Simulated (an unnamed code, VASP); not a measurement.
# Two plane-wave programs on H2C18O

```xyz
21
Lattice="7.3980 0.0000 0.0000 -3.6990 6.4069 0.0000 0.0000 0.0000 11.0000" Properties=species:S:1:pos:R:3 pbc="T T T"
C     0.0105   -0.0903    0.8063
C     1.2376    0.6206    0.8398
C    -1.2099    2.0324    0.9082
C     0.0106    2.7173    0.9625
C    -2.4626    4.1816    0.8453
C    -1.2448    4.9198    0.9235
C     2.4588   -0.1141    0.9212
C     3.7117    0.6128    1.3250
C     1.2319    2.0320    0.9061
C     2.4906    2.7685    0.9127
C     0.0105    4.1840    1.2479
C     1.2670    4.9213    0.9297
C     4.9648   -0.1139    0.9282
C     6.1824    0.6211    0.8438
C     3.7114    2.0790    0.9771
C     4.9313    2.7688    0.9145
C     2.4852    4.1825    0.8467
C     3.7097    4.8954    0.8088
O     3.7684    0.5346    2.7779
H     3.7059   -2.1874    2.3709
H     2.9762    0.9908    3.1237
```

Alike in both runs: functional LDA; k mesh 2 × 2 × 1; occupations gaussian, width 0.02 eV; no spin polarisation.

The unnamed code relaxed the structure, and its values are those at the end. VASP's run is a single point on that final structure, the one shown.

|  | VASP | unnamed code |
| --- | --- | --- |
| version | VASP 6.6.1 | unnamed code |
| potentials or method | VASP PAW LDA potentials, release 64 (C, O, H) | scalar-relativistic, plane waves, PAW |
| plane-wave cutoff (eV) | 520 | 420 |
| valence electrons in the cell | 80 | 80 |

VASP gave:

- rms of the force components (eV/Å): 0.037

Question: What did the unnamed code give for the same quantities?

Answer: rms of the force components (eV/Å): 0.006.

LDA's correlation is that of Perdew and Zunger in VASP and of Perdew and Wang (1992) in the unnamed code.

The k mesh is coarse, so the values compare programs but aren't converged.

Cost of the runs:

- unnamed code: 161 s of wall time on 1 thread of an Intel Xeon at 2.5 GHz (Skylake/Cascade Lake), started by `dft run input.yaml --threads 1 --pin off --max-ram 3072MiB --backend cpu --events-out ev --progress --plain --runs-dir out`.

Each time is that of a single run on a shared host, so it is rough. The unnamed code's time covers its whole relaxation, of 15 steps. The unnamed code was a development build. These times show the scale of the cost.
